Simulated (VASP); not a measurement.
# BeB (P1) in VASP: relaxation of cell and atoms with PBE

Aim: the relaxation of cell and atoms of BeB with PBE.

Everything below comes from runs of VASP 6.6.1. Logs are shortened: lines on timing, memory, paths and dates and some standing lists are left out, and cuts for length are marked.

## 1. The cell of the first run

The typed cell holds 12 atoms: a = 1.853 Å, b = 2.805 Å, c = 18.568 Å, α = 93.88°, β = 90.09°, γ = 99.61°.

## 2. Relaxation of cell and atoms, PBE

INCAR

```
SYSTEM = BeB
PREC = Accurate
ENCUT = 600
EDIFF = 1E-7
ISMEAR = 0
SIGMA = 0.1
LREAL = .False.
LASPH = .True.
NELM = 60
ALGO = Normal
ISIF = 3
LWAVE = .False.
LCHARG = .False.
GGA = PE
IBRION = 2
NSW = 90
EDIFFG = -0.04
```

KPOINTS

```
regular mesh
0
Gamma
  10 6 1
  0 0 0
```

POSCAR

```
BeB
1.0
    1.8526456091      0.0000000000      0.0000000000
   -0.4682750582      2.7653365620      0.0000000000
   -0.0276351275     -1.2791065105     18.5243670457
Be B
6 6
Direct
    0.9497638662      0.7682195736      0.3371064809
    0.0170637876      0.8543626619      0.8420856762
    0.0794918423      0.2498181377      0.5000735722
    0.0544397647      0.2253329118      0.9951421021
    0.0168468767      0.0574466763      0.1696096599
    0.0681491267      0.1758898926      0.6786170646
    0.5492389968      0.1892823445      0.4084385055
    0.5715160690      0.3273135362      0.9070332272
    0.5110468821      0.0691348824      0.0791387753
    0.5530133541      0.1602236480      0.5874107931
    0.4578461826      0.7664999218      0.2451493286
    0.5049165843      0.8231424801      0.7501948146
```

Potentials or basis: VASP PAW PBE potentials, release 64 (Be, B).

Launch:

```bash
$ cat potpaw_PBE.64/Be/POTCAR potpaw_PBE.64/B/POTCAR > POTCAR
$ mpirun -np 1 vasp_std > vasp.out
```

OUTCAR:

```text
SYSTEM = BeB
   PREC = Accurate
   ENCUT = 600
   EDIFF = 1E-7
   ISMEAR = 0
   LREAL = .False.
   LASPH = .True.
   NELM = 60
   ISIF = 3
   GGA = PE
   IBRION = 2
   NSW = 90
   EDIFFG = -0.04

 ion  position               nearest neighbor table
   1  0.950  0.768  0.337-   7 1.93  11 1.93   7 1.95  11 1.95   7 2.20
   2  0.017  0.854  0.842-   8 1.90  12 1.94  12 1.94   8 2.01   8 2.04
   3  0.079  0.250  0.500-  10 1.89  10 1.90   7 1.92   7 1.95
   4  0.054  0.225  0.995-   9 1.88   9 1.89   8 1.91   8 1.92
   5  0.017  0.057  0.170-  11 1.89   9 1.91  11 1.92   9 1.93
   6  0.068  0.176  0.679-  12 1.92  10 1.92  10 1.94  12 1.96  12 2.21
   7  0.549  0.189  0.408-   3 1.92   1 1.93   1 1.95   3 1.95   1 2.20
   8  0.572  0.327  0.907-   2 1.90   4 1.91   4 1.92   2 2.01   2 2.04
   9  0.511  0.069  0.079-   4 1.88   4 1.89   5 1.91   5 1.93
  10  0.553  0.160  0.587-   3 1.89   3 1.90   6 1.92   6 1.94
  11  0.458  0.766  0.245-   5 1.89   5 1.92   1 1.93   1 1.95
  12  0.505  0.823  0.750-   6 1.92   2 1.94   2 1.94   6 1.96   6 2.21

  LATTYP: Found a triclinic cell.
 ALAT       =     3.0925019197
 B/A-ratio  =     0.5990766238
 C/A-ratio  =     6.0043604483
 COS(alpha) =     0.0014882803
 COS(beta)  =     0.0622644306
 COS(gamma) =     0.4476539019

  Lattice vectors:

 A1 = (   1.3843705509,   2.7653365620,   0.0000000000)
 A2 = (   1.8526456091,   0.0000000000,   0.0000000000)
 A3 = (   0.0276351275,   1.2791065105, -18.5243670457)

Analysis of symmetry for initial positions (statically):
=====================================================================
 Subroutine PRICEL returns:
 Original cell was already a primitive cell.

 Routine SETGRP: Setting up the symmetry group for a
 triclinic supercell.

 Subroutine GETGRP returns: Found  1 space group operations
 (whereof  1 operations were pure point group operations)
 out of a pool of  2 trial point group operations.

The static configuration has the point symmetry C_1 .

Analysis of symmetry for dynamics (positions and initial velocities):
=====================================================================
 Subroutine PRICEL returns:
 Original cell was already a primitive cell.

 Routine SETGRP: Setting up the symmetry group for a
 triclinic supercell.

 Subroutine GETGRP returns: Found  1 space group operations
 (whereof  1 operations were pure point group operations)
 out of a pool of  2 trial point group operations.

The dynamic configuration has the point symmetry C_1 .

 Subroutine INISYM returns: Found  1 space group operations
 (whereof  1 operations are pure point group operations),
 and found     1 'primitive' translations

----------------------------------------------------------------------------------------

                                     Primitive cell

  volume of cell :      94.9038

  direct lattice vectors                    reciprocal lattice vectors
     1.852645609  0.000000000  0.000000000     0.539768640  0.091403048  0.007116616
    -0.468275058  2.765336562  0.000000000     0.000000000  0.361619636  0.024969816
    -0.027635127 -1.279106510 18.524367046     0.000000000  0.000000000  0.053982951

  length of vectors
     1.852645609  2.804704589 18.568496213     0.547499176  0.362480693  0.053982951

  position of ions in fractional coordinates (direct lattice)
     0.949763866  0.768219574  0.337106481
     0.017063788  0.854362662  0.842085676
     0.079491842  0.249818138  0.500073572
     0.054439765  0.225332912  0.995142102
     0.016846877  0.057446676  0.169609660
     0.068149127  0.175889893  0.678617065
     0.549238997  0.189282345  0.408438506
     0.571516069  0.327313536  0.907033227
     0.511046882  0.069134882  0.079138775
     0.553013354  0.160223648  0.587410793
     0.457846183  0.766499922  0.245149329
     0.504916584  0.823142480  0.750194815

  ion indices of the primitive-cell ions
   primitive index   ion index
                 1           1
                 2           2
                 3           3
                 4           4
                 5           5
                 6           6
                 7           7
                 8           8
                 9           9
                10          10
                11          11
                12          12

----------------------------------------------------------------------------------------

 KPOINTS: regular mesh

Automatic generation of k-mesh.
 Grid dimensions read from file:
 generate k-points for:   10    6    1

 Generating k-lattice:

  Cartesian coordinates                     Fractional coordinates (reciprocal lattice)
     0.053976864  0.009140305  0.000711662     0.100000000  0.000000000 -0.000000000
     0.000000000  0.060269939  0.004161636     0.000000000  0.166666667  0.000000000
     0.000000000  0.000000000  0.053982951     0.000000000  0.000000000  1.000000000

  Length of vectors
     0.054749918  0.060413449  0.053982951

  Shift w.r.t. Gamma in fractional coordinates (k-lattice)
     0.000000000  0.000000000  0.000000000

 Subroutine IBZKPT returns following result:
 ===========================================

 Found     32 irreducible k-points:

 Following reciprocal coordinates:
            Coordinates               Weight
  0.000000  0.000000  0.000000      1.000000
  0.100000  0.000000  0.000000      2.000000
  0.200000  0.000000  0.000000      2.000000
  0.300000 -0.000000  0.000000      2.000000
  0.400000  0.000000  0.000000      2.000000
  0.500000  0.000000  0.000000      1.000000
[... 16 lines left out ...]
 -0.400000  0.333333  0.000000      2.000000
 -0.300000  0.333333  0.000000      2.000000
 [... further k-points ...]
   k-points           NKPTS =     32   k-points in BZ     NKDIM =     32   number of bands    NBANDS=     22
   number of dos      NEDOS =    301   number of ions     NIONS =     12
   total plane-waves  NPLWV =  57600
   dimension x,y,z NGX =    16 NGY =   24 NGZ =  150
   dimension x,y,z NGXF=    32 NGYF=   48 NGZF=  300
   ions per type =               6   6
   NGX,Y,Z   is equivalent  to a cutoff of  14.36, 14.23, 13.43 a.u.
   NGXF,Y,Z  is equivalent  to a cutoff of  28.71, 28.45, 26.86 a.u.
 SYSTEM =  BeB
   PREC   = accura    normal or accurate (medium, high low for compatibility)
   ISTART =      0    job   : 0-new  1-cont  2-samecut
   ICHARG =      2    charge: 1-file 2-atom 10-const
   ISPIN  =      1    spin polarized calculation?
   LNONCOLLINEAR =      F non collinear calculations
   LSORBIT =      F    spin-orbit coupling
   LASPH  =      T    aspherical Exc in radial PAW
   ENCUT  =  600.0 eV  44.10 Ry    6.64 a.u.   3.70  5.60 37.09*2*pi/ulx,y,z
   NELM   =     60;   NELMIN=  2; NELMDL= -5     # of ELM steps
   EDIFF  = 0.1E-06   stopping-criterion for ELM
   LREAL  =      F    real-space projection
   EDIFFG = -.4E-01   stopping-criterion for IOM
   NSW    =     90    number of steps for IOM
   IBRION =      2    ionic relax: 0-MD 1-quasi-New 2-CG
   NFREE  =      1    steps in history (QN), initial steepest desc. (CG)
   ISIF   =      3    stress and relaxation
   ISYM   =      2    0-nonsym 1-usesym 2-fastsym
   POTIM  = 0.5000    time-step for ionic-motion
   TEBEG  =    0.0;   TEEND  =   0.0 temperature during run
   PSTRESS=    0.0 pullay stress
   NELECT =      30.0000    total number of electrons
   NUPDOWN=      -1.0000    fix difference up-down
   EMIN   =  10.00;   EMAX   =-10.00  energy-range for DOS
   EFERMI =   0.00;   METHOD = LEGACY
   ISMEAR =     0;   SIGMA  =   0.10  broadening in eV -4-tet -1-fermi 0-gaus
   EFERMI_NEDOS =   21; number of points for ismear=-14 and -15
   IALGO  =     38    algorithm
   IMIX   =      4    mixing-type and parameters
     AMIX     =   0.40;   BMIX     =  1.00
     AMIX_MAG =   1.60;   BMIX_MAG =  1.00
  volume/ion in A,a.u.               =       7.91        53.37
  Fermi-wavevector in a.u.,A,eV,Ry     =   1.115203  2.107428 16.921269  1.243678
  Thomas-Fermi vector in A             =   2.251806
   LORBIT       =      0    0 simple, 1 ext, 2 COOP (PROOUT), +10 PAW based schemes
   GGA     = PE    functional components
   LHFCALC =     F    Hartree Fock is set to
   AEXX    =    0.0000 exact exchange contribution
   IVDW    =     0    specifies the selected vdW correction
   LEPSILON=     F    determine dielectric tensor
   LRPA    =     F    only Hartree local field effects (RPA)
 conjugate gradient relaxation of ions
 non-spin polarized calculation
 Gauss-broadening in eV      SIGMA  =   0.10
  energy-cutoff  :      600.00
  volume of cell :       94.90
 maximum number of plane-waves:      3189
   NGX =  7   NGY = 11   NGZ = 73

--------------------------------------- Ionic step        1  -------------------------------------------

 number of electron      30.0000000 magnetization

 Free energy of the ion-electron system (eV)
  ---------------------------------------------------
  ext. energy  EPLUGINS =         0.00000000
  ---------------------------------------------------
  free energy    TOTEN  =       -57.63440082 eV

  energy without entropy =      -57.62792563  energy(sigma->0) =      -57.63116322

------------------------ aborting loop because EDIFF is reached ----------------------------------------

  FORCE on cell =-STRESS in cart. coord.  units (eV):
  Direction    XX          YY          ZZ          XY          YZ          ZX
  --------------------------------------------------------------------------------------
  -------------------------------------------------------------------------------------
  Total        1.0567739      4.4545465     -2.3399822      3.8938557     -0.1349940     -0.2932737
  in kB       17.8405785     75.2021668    -39.5038490     65.7365209     -2.2789850     -4.9510800
  external PRESSURE =      17.8462987 kB  Pullay stress =       0.0000000 kB
[... 119 lines left out ...]
  FREE ENERGIE OF THE ION-ELECTRON SYSTEM (eV)
  ---------------------------------------------------
  free  energy   TOTEN  =       -58.4658295273 eV

  energy  without entropy=      -58.4553358839  energy(sigma->0) =      -58.46058271

[... ionic steps 4 to 41 ...]

--------------------------------------- Ionic step       42  -------------------------------------------

 number of electron      30.0000000 magnetization

------------------------ aborting loop because EDIFF is reached ----------------------------------------
[... 87 lines left out ...]
--------------------------------------- Ionic step       44  -------------------------------------------

 number of electron      30.0000000 magnetization

 Free energy of the ion-electron system (eV)
  ---------------------------------------------------
  ext. energy  EPLUGINS =         0.00000000
  ---------------------------------------------------
  free energy    TOTEN  =       -60.84637854 eV

  energy without entropy =      -60.83563496  energy(sigma->0) =      -60.84100675

 E-fermi :   5.5885     XC(G=0): -10.9991

 val. band max:        5.3496350934   @ k =   0.1000   0.0000   0.0000
 cond. band min:       5.5897152611   @ k =   0.1000   0.0000   0.0000
 fundamental gap:      0.2400801677
 Fermi energy:         5.5884785950

 k-point     1 :       0.0000    0.0000    0.0000
  band No.  band energies     occupation
      1      -7.1171      2.00000
      2      -6.7160      2.00000
      3      -6.7051      2.00000
      4      -5.5554      2.00000
      5      -5.5548      2.00000
      6      -4.4239      2.00000
[... 589 lines left out ...]
     21      10.7009      0.00000
     22      11.2076      0.00000

 [... further k-points ...]

------------------------ aborting loop because EDIFF is reached ----------------------------------------

  FORCE on cell =-STRESS in cart. coord.  units (eV):
  Direction    XX          YY          ZZ          XY          YZ          ZX
  --------------------------------------------------------------------------------------
  -------------------------------------------------------------------------------------
  Total        0.0697902      0.1811153     -0.0686938      0.0294372     -0.0086641      0.0070497
  in kB        1.2114939      3.1439970     -1.1924609      0.5110022     -0.1504005      0.1223767
  external PRESSURE =       1.0543433 kB  Pullay stress =       0.0000000 kB
[... 27 lines left out ...]
  FREE ENERGIE OF THE ION-ELECTRON SYSTEM (eV)
  ---------------------------------------------------
  free  energy   TOTEN  =       -60.8463785443 eV

  energy  without entropy=      -60.8356349584  energy(sigma->0) =      -60.84100675

 reached required accuracy - stopping structural energy minimisation
```

It took 25 min on 1 thread of AMD EPYC 9R45 (Zen 5), shared host; peak memory 0.23 GiB.

What came out:

```yaml
Free_energy: -60.8464 eV
Relaxed_volume: 7.69 Å³/atom
Relaxed_cell: a = 1.828 Å, b = 3.130 Å, c = 16.452 Å, α = 101.31°, β = 90.00°, γ = 90.02°
Space_group_after_relaxing_to_0.1_Å: P-6m2 (No. 187)
Energy_gained_by_relaxing: 267.7 meV/atom
Ionic_steps: 44
Pressure_after_relaxing: 0.1 GPa
Largest_force_after_relaxing: 0.038 eV/Å
Band_gap_on_the_k_mesh: zero (bands 15 and 16 overlap by 8.01 eV)
```

Forces in eV/Å, atoms in the order of the input:
```
Be   0.007  0.024 -0.028
Be   0.020 -0.027 -0.009
Be  -0.006  0.018 -0.025
Be  -0.006  0.008 -0.017
Be  -0.001  0.020 -0.015
Be  -0.004 -0.015  0.029
B   -0.012  0.016 -0.021
B   -0.006 -0.026  0.019
B   -0.008 -0.004  0.022
B    0.000 -0.022  0.018
B    0.009  0.033 -0.001
B    0.008 -0.025  0.026
```

The path:
| step | energy change (eV) | largest force (eV/Å) | pressure (GPa) | volume (Å³) |
| --- | --- | --- | --- | --- |
| 1 | 0.0000 | 0.5623 | 1.78 | 94.90 |
| 3 | -0.8314 | 1.1850 | -2.58 | 99.18 |
| 5 | -1.3687 | 1.2153 | -3.01 | 99.92 |
| 7 | -1.6048 | 1.1049 | -2.97 | 100.44 |
| 9 | -1.9984 | 0.5919 | 0.48 | 97.45 |
| 11 | -2.1338 | 0.6533 | 0.02 | 96.78 |
| 13 | -2.2297 | 0.7212 | -0.24 | 96.09 |
| 15 | -2.3320 | 0.8256 | 0.83 | 95.07 |
| 17 | -2.5185 | 1.0289 | 1.02 | 94.55 |
| 19 | -2.6436 | 0.5561 | -0.16 | 94.90 |
| 21 | -2.7278 | 0.4546 | -0.46 | 94.78 |
| 23 | -2.8247 | 0.4536 | -0.01 | 93.98 |
| 25 | -2.9065 | 0.8139 | -0.05 | 93.29 |
| 27 | -2.8323 | 1.2340 | 0.80 | 92.29 |
| 29 | -3.0082 | 0.6931 | -0.32 | 92.74 |
| 31 | -3.1091 | 0.3728 | 0.43 | 92.26 |
| 33 | -3.1581 | 0.2489 | -0.88 | 92.80 |
| 35 | -3.1786 | 0.1823 | 0.81 | 92.11 |
| 37 | -3.1940 | 0.1872 | -0.24 | 92.48 |
| 39 | -3.2044 | 0.0979 | 0.01 | 92.34 |
| 41 | -3.2090 | 0.0832 | 0.19 | 92.31 |
| 43 | -3.2107 | 0.0668 | -0.27 | 92.48 |
| 44 | -3.2120 | 0.0376 | 0.11 | 92.30 |

Final structure:
```
CELL_PARAMETERS angstrom
1.82155 0.15110 0.01276
-0.25835 3.11535 -0.15942
0.08572 -2.40305 16.27484
ATOMIC_POSITIONS crystal
Be 0.02733 0.76277 0.34802
Be 0.02660 0.78998 0.84731
Be 0.02859 0.44254 0.51450
Be 0.02856 0.44202 0.01418
Be 0.02740 0.09515 0.18103
Be 0.02785 0.12186 0.68038
B 0.52834 0.32282 0.40288
B 0.52774 0.34904 0.90226
B 0.52860 0.00089 0.06907
B 0.52837 0.00328 0.56891
B 0.52682 0.65410 0.23608
B 0.52714 0.68222 0.73539
```

Levels at points of the mesh, in eV from the Fermi level:
```tsv
k point	band 12	band 13	band 14	band 15	band 16	band 17	band 18	band 19
(0.00, 0.00, 0.00)	-2.54	-2.34	-2.33	-1.44	-1.43	-0.65	-0.41	4.58
(0.50, 0.00, 0.00)	-2.22	2.12	3.58	3.59	5.88	6.13	6.13	6.18
(0.00, 0.50, 0.00)	-6.47	-4.19	-4.18	-4.09	-4.08	-2.90	-2.77	4.67
(0.50, 0.50, 0.00)	-2.22	2.04	2.09	2.65	2.65	2.70	2.71	4.81
```

Caveat: the k points lie up to 0.39 Å⁻¹ apart in the final cell, too coarse for converged energies and pressures of a metal.

The gap in the log of VASP goes by the Fermi energy; the results here count the filled bands.